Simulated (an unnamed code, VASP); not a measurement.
# One calculation of SiTeS, two programs

```xyz
3
Lattice="3.2302 0.0000 0.0000 0.0000 3.2302 0.0000 0.0000 0.0000 6.2858" Properties=species:S:1:pos:R:3 pbc="T T T"
Si    0.0000    0.0000    4.3366
Te    1.6151    1.6151    0.5186
S     1.6151    1.6151    3.3797
```

Alike in both runs: functional PBE; k mesh 4 × 4 × 4; occupations gaussian, width 0.1 eV; no spin polarisation.

The unnamed code relaxed the structure, and its values are those at the end. VASP's run is a single point on that final structure, the one shown.

|  | VASP | unnamed code |
| --- | --- | --- |
| version | VASP 6.6.1 | unnamed code |
| potentials or method | VASP PAW PBE potentials, release 64 (Si, Te, S) | scalar-relativistic, plane waves, PAW |
| plane-wave cutoff (eV) | 520 | 420 |
| valence electrons in the cell | 16 | 26 |

```tsv
	VASP	unnamed code	unnamed code less VASP
gap on the k mesh at the Fermi level (eV)	none	none	-
pressure (GPa)	-0.1	0.0	+0.07
rms of the force components (eV/Å)	0.003	0.005	+0.0015
```

A gap of «none» marks a metal or a gap that the smearing closes. VASP's potentials hold 16 valence electrons a cell and the unnamed code's 26, so a difference there can come from the potentials and not from the codes.

The k mesh is coarse, so the values compare programs but aren't converged. Spin-orbit coupling is off throughout.

Time and hardware:

- unnamed code: 177 s of wall time on 1 thread of an Intel Xeon at 2.5 GHz (Skylake/Cascade Lake), started by `dft run input.yaml --threads 1 --pin off --max-ram 2560MiB --backend cpu --events-out ev --progress --plain --runs-dir out`.

Each time is that of a single run on a shared host, so it is rough. The unnamed code's time covers its whole relaxation, of 32 steps. The unnamed code was a development build. These times show the scale of the cost.
